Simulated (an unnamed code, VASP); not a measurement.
Two plane-wave programs on SiSnHCl

```xyz
4
Lattice="4.3188 0.0000 0.0000 -2.1594 3.7402 0.0000 0.0000 0.0000 32.8531" Properties=species:S:1:pos:R:3 pbc="T T T"
Si    0.0000    2.4935   10.3457
Sn    2.1594    1.2467    9.6161
H     0.0000    2.4935   11.8433
Cl    2.1594    1.2467    7.2859
```

Alike in both runs: task single point; functional HSE06; k mesh 6 × 6 × 1; no spin polarisation.

|  | VASP | unnamed code |
| --- | --- | --- |
| version | VASP 6.6.1 | unnamed code |
| potentials or method | VASP PAW PBE potentials, release 64 (Si, Sn_d, H, Cl) | plane waves, PAW |
| plane-wave cutoff (eV) | 400 | 420 |
| occupations | gaussian, width 0.01 eV | fixed |
| valence electrons in the cell | 26 | 26 |

|  | VASP | unnamed code | unnamed code less VASP |
| --- | --- | --- | --- |
| gap on the k mesh at the Fermi level (eV) | 1.72 | 1.72 | -0.005 |
| rms of the force components (eV/Å) | 0.041 | 0.034 | -0.0066 |

Atom by atom the forces differ by 0.010 eV/Å (rms over components). The unnamed code's warnings: stress exchange threshold loose, stress scf threshold loose.

Cost of the runs:

- unnamed code: 73 s of wall time on 4 threads of an Intel Xeon 6975P-C (Granite Rapids), started by `dft run input.yaml --threads 4 --pin off --max-ram 5529MiB --backend cpu --events-out ev --progress --plain --runs-dir out`.

Each run was timed once on a host shared with other jobs, which can slow it. A time includes anything else that the run computed. The unnamed code was a development build.
